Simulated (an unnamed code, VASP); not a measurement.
Two plane-wave programs on ZrAsRu

```
Zr As Ru
1.0
     6.51590    0.00000    0.00000
    -3.25795    5.64293    0.00000
     0.00000    0.00000    3.86024
Zr As Ru
3 3 3
Direct
  0.41715 0.41715 0.50000
  0.58285 0.00000 0.50000
  0.00000 0.58285 0.50000
  0.00000 0.00000 0.50000
  0.66667 0.33333 0.00000
  0.33333 0.66667 0.00000
  0.00000 0.24370 0.00000
  0.24370 0.00000 0.00000
  0.75630 0.75630 0.00000
```

Alike in both runs: task electric field gradients; functional LDA; k mesh 6 × 6 × 10; occupations fermi-dirac, width 0.15 eV; no spin polarisation.

```csv
,VASP,unnamed code
version,VASP 6.6.1,unnamed code
potentials or method,"VASP PAW LDA potentials, release 64 (Zr_sv, As, Ru_pv)","scalar-relativistic, plane waves, PAW"
plane-wave cutoff (eV),400,420
valence electrons in the cell,93,129
```

VASP gave:

```
gap on the k mesh at the Fermi level (eV)            : none
pressure (GPa)                                       : 0.5
rms of the force components (eV/Å)                   : 0.003
size of Vzz on the site where it differs most (V/Å²) : 12.0
```

Task: Which values does the unnamed code return?

Result: gap on the k mesh at the Fermi level (eV): none; pressure (GPa): 0.0; rms of the force components (eV/Å): 0.000; size of Vzz on the site where it differs most (V/Å²): 30.5.

LDA's correlation is that of Perdew and Zunger in VASP and of Perdew and Wang (1992) in the unnamed code. Atom by atom the forces differ by 0.003 eV/Å (rms over components). A gap of «none» marks a metal or a gap that the smearing closes. VASP's potentials hold 93 valence electrons a cell and the unnamed code's 129, so a difference there can come from the potentials and not from the codes.

How long it took:

- unnamed code: 43 s of wall time on 2 threads of an Intel Xeon at 2.5 GHz (Skylake/Cascade Lake), started by `dft run input.yaml --threads 2 --pin off --max-ram 6144MiB --backend cpu --events-out ev --progress --plain --runs-dir out`.

Each run was timed once on a shared host, so it is rough. A run may also have computed things that aren't shown. The unnamed code was a development build. These times show the scale of the cost.
